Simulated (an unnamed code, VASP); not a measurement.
# TaHg2P3 in VASP and in the unnamed code

```
Ta Hg P
1.0
     4.94750    0.00000    0.00000
    -2.47375    4.28466    0.00000
     0.00000    0.00000    5.80821
Ta Hg P
1 2 3
Direct
  0.00000 0.00000 0.00000
  0.33333 0.66667 0.00000
  0.66667 0.33333 0.00000
  0.50000 0.00000 0.50000
  0.50000 0.50000 0.50000
  0.00000 0.50000 0.50000
```

Change from the starting cell: species swapped into the TmB2Ru3 type (P6/mmm, No. 191).

Alike in both runs: functional PBE; k mesh 6 × 6 × 10; occupations gaussian, width 0.1 eV; no spin polarisation.

The unnamed code relaxed the structure, and its values are those at the end. VASP's run is a single point on that final structure, the one shown.

|  | VASP | unnamed code |
| --- | --- | --- |
| version | VASP 6.6.1 | unnamed code |
| potentials or method | VASP PAW PBE potentials, release 64 (Ta_pv, Hg, P) | scalar-relativistic, plane waves, PAW |
| plane-wave cutoff (eV) | 520 | 420 |
| valence electrons in the cell | 50 | 68 |

|  | VASP | unnamed code | unnamed code less VASP |
| --- | --- | --- | --- |
| gap on the k mesh at the Fermi level (eV) | none | none | - |
| pressure (GPa) | 0.3 | 0.0 | -0.31 |

A gap of «none» marks a metal or a gap that the smearing closes. With one functional, cell and mesh, what is left measures potentials, basis and numerics. VASP's potentials hold 50 valence electrons a cell and the unnamed code's 68, so a difference there can come from the potentials and not from the codes.

Spin-orbit coupling is off throughout.

Cost of the runs:

- unnamed code: 266 s of wall time on 1 thread of an Arm Neoverse V2, started by `dft run input.yaml --threads 1 --pin off --max-ram 2048MiB --backend cpu --events-out ev --progress --plain --runs-dir out`.

Each time is that of a single run on a shared host, so it is rough. The unnamed code's time covers its whole relaxation, of 24 steps. The unnamed code was a development build. These times show the scale of the cost.
